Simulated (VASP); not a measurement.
# VN2 (I4/mcm) in VASP: single point with PBE

Aim: the single point of VN2 with PBE.

Everything below comes from runs of VASP 6.6.1. Logs are shortened: lines on timing, memory, paths and dates and some standing lists are left out, and cuts for length are marked.

## 1. The cell of the first run

It takes space group I4/mcm (No. 140, tetragonal). The conventional cell has a = 4.303 Å, b = 4.303 Å, c = 4.989 Å, α = 90.00°, β = 90.00°, γ = 90.00°. V (site symmetry 422) has 8 N at 2.14 Å and 2 V at 2.49 Å within 2.8 Å. Within 1.8 Å of N (site symmetry m2m) lie 1 N at 1.38 Å.

## 2. Single point, PBE

INCAR reads:

```
SYSTEM = VN2
ALGO     = Normal         ! electronic algorithm
EDIFF    = 1E-6           ! SCF threshold, eV
ENCUT    = 520            ! plane-wave cutoff, eV
GGA      = PE             ! functional
ISIF     = 2              ! what is computed and relaxed
ISMEAR   = -1             ! smearing method
LASPH    = .TRUE.         ! aspherical terms in the spheres
LCHARG   = .FALSE.        ! write CHGCAR
LREAL    = .FALSE.        ! projectors in reciprocal space
LWAVE    = .FALSE.        ! write WAVECAR
NBANDS   = 32             ! bands
NELM     = 80             ! most SCF steps
PREC     = Accurate       ! precision mode
SIGMA    = 0.15           ! smearing width, eV
```

KPOINTS reads:

```
k-points
0
G
  12 12 12
  0 0 0
```

POSCAR reads:

```
VN2
1.0
   -2.1513038808      2.1513038808      2.4945854847
    2.1513038808     -2.1513038808      2.4945854847
    2.1513038808      2.1513038808     -2.4945854847
V N
2 4
Direct
    0.2500000000      0.2500000000      0.0000000000
    0.7500000000      0.7500000000      0.0000000000
    0.1135741936      0.6135741936      0.7271483873
    0.6135741936      0.8864258064      0.5000000000
    0.8864258064      0.3864258064      0.2728516127
    0.3864258064      0.1135741936      0.5000000000
```

Potentials or basis: VASP PAW PBE potentials, release 64 (V_sv, N).

Launch:

```console
cat potpaw_PBE.64/V_sv/POTCAR potpaw_PBE.64/N/POTCAR > POTCAR
mpirun -np 1 vasp_std > vasp.out
```

OUTCAR:

```text
SYSTEM = VN2
   EDIFF = 1E-6
   ENCUT = 520
   GGA = PE
   ISIF = 2
   ISMEAR = -1
   LASPH = .TRUE.
   LREAL = .FALSE.
   NELM = 80
   PREC = Accurate

 ion  position               nearest neighbor table
   1  0.250  0.250  0.000-   3 2.14   5 2.14   4 2.14   6 2.14   6 2.14   4 2.14   3 2.14   5 2.14
                             2 2.49   2 2.49
   2  0.750  0.750  0.000-   3 2.14   5 2.14   4 2.14   6 2.14   4 2.14   6 2.14   5 2.14   3 2.14
                             1 2.49   1 2.49
   3  0.114  0.614  0.727-   5 1.38   2 2.14   1 2.14   1 2.14   2 2.14
   4  0.614  0.886  0.500-   6 1.38   2 2.14   1 2.14   2 2.14   1 2.14
   5  0.886  0.386  0.273-   3 1.38   2 2.14   1 2.14   2 2.14   1 2.14
   6  0.386  0.114  0.500-   4 1.38   1 2.14   2 2.14   1 2.14   2 2.14

  LATTYP: Found a body centered tetragonal cell.
 ALAT       =     4.3026077616
 C/A-ratio  =     1.1595690906

  Lattice vectors:

 A1 = (  -2.1513038808,   2.1513038808,   2.4945854847)
 A2 = (   2.1513038808,  -2.1513038808,   2.4945854847)
 A3 = (   2.1513038808,   2.1513038808,  -2.4945854847)

Analysis of symmetry for initial positions (statically):
=====================================================================
 Subroutine PRICEL returns:
 Original cell was already a primitive cell.

 Routine SETGRP: Setting up the symmetry group for a
 body centered tetragonal supercell.

 Subroutine GETGRP returns: Found 16 space group operations
 (whereof  8 operations were pure point group operations)
 out of a pool of 16 trial point group operations.

The static configuration has the point symmetry C_4h.
 The point group associated with its full space group is D_4h.

Analysis of symmetry for dynamics (positions and initial velocities):
=====================================================================
 Subroutine PRICEL returns:
 Original cell was already a primitive cell.

 Routine SETGRP: Setting up the symmetry group for a
 body centered tetragonal supercell.

 Subroutine GETGRP returns: Found 16 space group operations
 (whereof  8 operations were pure point group operations)
 out of a pool of 16 trial point group operations.

The dynamic configuration has the point symmetry C_4h.
 The point group associated with its full space group is D_4h.

 Subroutine INISYM returns: Found 16 space group operations
 (whereof  8 operations are pure point group operations),
 and found     1 'primitive' translations

----------------------------------------------------------------------------------------

                                     Primitive cell

  volume of cell :      46.1808

  direct lattice vectors                    reciprocal lattice vectors
    -2.151303881  2.151303881  2.494585485     0.000000000  0.232417189  0.200434101
     2.151303881 -2.151303881  2.494585485     0.232417189  0.000000000  0.200434101
     2.151303881  2.151303881 -2.494585485     0.232417189  0.232417189  0.000000000

  length of vectors
     3.934358082  3.934358082  3.934358082     0.306906466  0.306906466  0.328687540

  position of ions in fractional coordinates (direct lattice)
     0.250000000  0.250000000  0.000000000
     0.750000000  0.750000000  0.000000000
     0.113574194  0.613574194  0.727148387
     0.613574194  0.886425806  0.500000000
     0.886425806  0.386425806  0.272851613
     0.386425806  0.113574194  0.500000000

  ion indices of the primitive-cell ions
   primitive index   ion index
                 1           1
                 2           2
                 3           3
                 4           4
                 5           5
                 6           6

----------------------------------------------------------------------------------------

 KPOINTS: k-points

Automatic generation of k-mesh.
 Grid dimensions read from file:
 generate k-points for:   12   12   12

 Generating k-lattice:

  Cartesian coordinates                     Fractional coordinates (reciprocal lattice)
     0.000000000  0.019368099  0.016702842     0.083333333  0.000000000 -0.000000000
     0.019368099  0.000000000  0.016702842     0.000000000  0.083333333 -0.000000000
     0.019368099  0.019368099  0.000000000     0.000000000  0.000000000  0.083333333

  Length of vectors
     0.025575539  0.025575539  0.027390628

  Shift w.r.t. Gamma in fractional coordinates (k-lattice)
     0.000000000  0.000000000  0.000000000

 Subroutine IBZKPT returns following result:
 ===========================================

 Found    163 irreducible k-points:

 Following reciprocal coordinates:
            Coordinates               Weight
  0.000000  0.000000  0.000000      1.000000
  0.083333  0.000000  0.000000      8.000000
  0.166667  0.000000  0.000000      8.000000
  0.250000  0.000000 -0.000000      8.000000
  0.333333  0.000000 -0.000000      8.000000
  0.416667  0.000000 -0.000000      8.000000
[... 16 lines left out ...]
  0.500000  0.166667 -0.000000     16.000000
 -0.416667  0.166667 -0.000000     16.000000
 [... further k-points ...]
   k-points           NKPTS =    163   k-points in BZ     NKDIM =    163   number of bands    NBANDS=     32
   number of dos      NEDOS =    301   number of ions     NIONS =      6
   total plane-waves  NPLWV =  27000
   dimension x,y,z NGX =    30 NGY =   30 NGZ =   30
   dimension x,y,z NGXF=    60 NGYF=   60 NGZF=   60
   ions per type =               2   4
   NGX,Y,Z   is equivalent  to a cutoff of  12.68, 12.68, 12.68 a.u.
   NGXF,Y,Z  is equivalent  to a cutoff of  25.35, 25.35, 25.35 a.u.
 SYSTEM =  VN2
   PREC   = accura    normal or accurate (medium, high low for compatibility)
   ISTART =      0    job   : 0-new  1-cont  2-samecut
   ICHARG =      2    charge: 1-file 2-atom 10-const
   ISPIN  =      1    spin polarized calculation?
   LNONCOLLINEAR =      F non collinear calculations
   LSORBIT =      F    spin-orbit coupling
   LASPH  =      T    aspherical Exc in radial PAW
   ENCUT  =  520.0 eV  38.22 Ry    6.18 a.u.   7.32  7.32  7.32*2*pi/ulx,y,z
   NELM   =     80;   NELMIN=  2; NELMDL= -5     # of ELM steps
   EDIFF  = 0.1E-05   stopping-criterion for ELM
   LREAL  =      F    real-space projection
   EDIFFG = 0.1E-04   stopping-criterion for IOM
   NSW    =      0    number of steps for IOM
   IBRION =     -1    ionic relax: 0-MD 1-quasi-New 2-CG
   NFREE  =      0    steps in history (QN), initial steepest desc. (CG)
   ISIF   =      2    stress and relaxation
   ISYM   =      2    0-nonsym 1-usesym 2-fastsym
   POTIM  = 0.5000    time-step for ionic-motion
   TEBEG  =    0.0;   TEEND  =   0.0 temperature during run
   PSTRESS=    0.0 pullay stress
   NELECT =      46.0000    total number of electrons
   NUPDOWN=      -1.0000    fix difference up-down
   EMIN   =  10.00;   EMAX   =-10.00  energy-range for DOS
   EFERMI =   0.00;   METHOD = LEGACY
   ISMEAR =    -1;   SIGMA  =   0.15  broadening in eV -4-tet -1-fermi 0-gaus
   EFERMI_NEDOS =   21; number of points for ismear=-14 and -15
   IALGO  =     38    algorithm
   IMIX   =      4    mixing-type and parameters
     AMIX     =   0.40;   BMIX     =  1.00
     AMIX_MAG =   1.60;   BMIX_MAG =  1.00
  volume/ion in A,a.u.               =       7.70        51.94
  Fermi-wavevector in a.u.,A,eV,Ry     =   1.634959  3.089624 36.369600  2.673090
  Thomas-Fermi vector in A             =   2.726511
   LORBIT       =      0    0 simple, 1 ext, 2 COOP (PROOUT), +10 PAW based schemes
   GGA     = PE    functional components
   LHFCALC =     F    Hartree Fock is set to
   AEXX    =    0.0000 exact exchange contribution
   IVDW    =     0    specifies the selected vdW correction
   LEPSILON=     F    determine dielectric tensor
   LRPA    =     F    only Hartree local field effects (RPA)
 non-spin polarized calculation
  energy-cutoff  :      520.00
  volume of cell :       46.18
 maximum number of plane-waves:      1268
 NGX is ok and might be reduce to    30
   NGX = 15   NGY = 15   NGZ = 15

 number of electron      46.0000009 magnetization

 Free energy of the ion-electron system (eV)
  ---------------------------------------------------
  ext. energy  EPLUGINS =         0.00000000
  ---------------------------------------------------
  free energy    TOTEN  =       -53.43766705 eV

  energy without entropy =      -53.25762638  energy(sigma->0) =      -53.34764672

 E-fermi :  11.3619     XC(G=0): -13.6492

 val. band max:       11.3606886945   @ k =  -0.3333  -0.3333   0.0833
 cond. band min:      11.3628274219   @ k =  -0.3333   0.5000   0.3333
 fundamental gap:      0.0021387273
 Fermi energy:        11.3619121823

 k-point     1 :       0.0000    0.0000    0.0000
  band No.  band energies     occupation
      1     -54.1657      2.00000
      2     -54.0063      2.00000
      3     -28.2690      2.00000
      4     -28.0086      2.00000
      5     -28.0086      2.00000
      6     -27.9976      2.00000
[... 24 lines left out ...]
     31      13.6482      0.00000
     32      15.9088      0.00000

 k-point     2 :       0.0833    0.0000    0.0000
  band No.  band energies     occupation
      1     -54.1630      2.00000
      2     -54.0090      2.00000
      3     -28.2559      2.00000
      4     -28.0092      2.00000
      5     -28.0089      2.00000
      6     -27.9989      2.00000
[... 24 lines left out ...]
     31      13.7801      0.00000
     32      15.7990      0.00000
[... 733 lines left out ...]
     31      14.2883      0.00000
     32      15.1376      0.00000

 k-point    24 :      -0.4167    0.1667   -0.0000
  band No.  band energies     occupation
      1     -54.1351      2.00000
      2     -54.0357      2.00000
      3     -28.1707      2.00000
      4     -28.0932      2.00000
      5     -28.0225      2.00000
      6     -27.9958      2.00000
[... 24 lines left out ...]
     31      14.4271      0.00000
     32      15.1075      0.00000

 [... further k-points ...]

------------------------ aborting loop because EDIFF is reached ----------------------------------------

  FORCE on cell =-STRESS in cart. coord.  units (eV):
  Direction    XX          YY          ZZ          XY          YZ          ZX
  --------------------------------------------------------------------------------------
  -------------------------------------------------------------------------------------
  Total        0.2049174      0.2049174      0.1413922      0.0000000      0.0000000      0.0000000
  in kB        7.1093098      7.1093098      4.9053983      0.0000000      0.0000000      0.0000000
  external PRESSURE =       6.3746726 kB  Pullay stress =       0.0000000 kB

 VOLUME and BASIS-vectors are now :
 -----------------------------------------------------------------------------
  energy-cutoff  :      520.00
  volume of cell :       46.18
      direct lattice vectors                 reciprocal lattice vectors
    -2.151303881  2.151303881  2.494585485     0.000000000  0.232417189  0.200434101
     2.151303881 -2.151303881  2.494585485     0.232417189  0.000000000  0.200434101
     2.151303881  2.151303881 -2.494585485     0.232417189  0.232417189  0.000000000

 POSITION                                       TOTAL-FORCE (eV/Angst)
 -----------------------------------------------------------------------------------
      0.00000      0.00000      1.24729         0.000000     -0.000000      0.000000
      0.00000      0.00000      3.74188         0.000000     -0.000000      0.000000
      2.63997      0.48867     -0.00000         0.033535      0.033535     -0.000000
      1.66264      0.48867      2.49459        -0.033535      0.033535     -0.000000
     -0.48867      1.66264      2.49459        -0.033535     -0.033535      0.000000
      0.48867      1.66264      0.00000         0.033535     -0.033535     -0.000000
 -----------------------------------------------------------------------------------
    total drift:                                0.000000     -0.000000      0.000000

  FREE ENERGIE OF THE ION-ELECTRON SYSTEM (eV)
  ---------------------------------------------------
  free  energy   TOTEN  =       -53.4376670515 eV

  energy  without entropy=      -53.2576263839  energy(sigma->0) =      -53.34764672
```

Run time: 2.8 min. Hardware: 1 thread of Intel Xeon 6975P-C (Granite Rapids), shared host; peak memory 0.3 GiB.

Results:

```
Free energy            : -53.4377 eV
Pressure               : 0.6 GPa
Largest force          : 0.047 eV/Å
Band gap on the k mesh : zero (bands 23 and 24 overlap by 0.35 eV)
```

Forces in eV/Å, atoms in the order of the input:
```
V    0.000  0.000  0.000
V    0.000  0.000  0.000
N    0.034  0.034  0.000
N   -0.034  0.034  0.000
N   -0.034 -0.034  0.000
N    0.034 -0.034  0.000
```

Stress tensor (GPa, compression positive):
```
0.71 0.00 0.00
0.00 0.71 0.00
0.00 0.00 0.49
```

Levels at points of the mesh, in eV from the Fermi level:
| k point | band 20 | band 21 | band 22 | band 23 | band 24 | band 25 | band 26 | band 27 |
| --- | --- | --- | --- | --- | --- | --- | --- | --- |
| (0.00, 0.00, 0.00) | -2.84 | -2.52 | -2.46 | -2.46 | 0.86 | 1.01 | 1.01 | 1.35 |
| (0.50, 0.00, 0.00) | -3.26 | -3.03 | -3.03 | 0.23 | 0.23 | 0.82 | 0.82 | 1.10 |
| (0.50, 0.50, 0.00) | -4.61 | -2.66 | -2.52 | -1.22 | 0.11 | 0.88 | 1.19 | 1.90 |
| (0.50, 0.50, 0.50) | -2.00 | -2.00 | -0.13 | -0.12 | -0.07 | 0.02 | 0.12 | 1.94 |

Caveat: the run has no spin polarisation. With open d or f shells a metallic result of PBE can be an artefact of self-interaction; +U or a hybrid may open a gap.
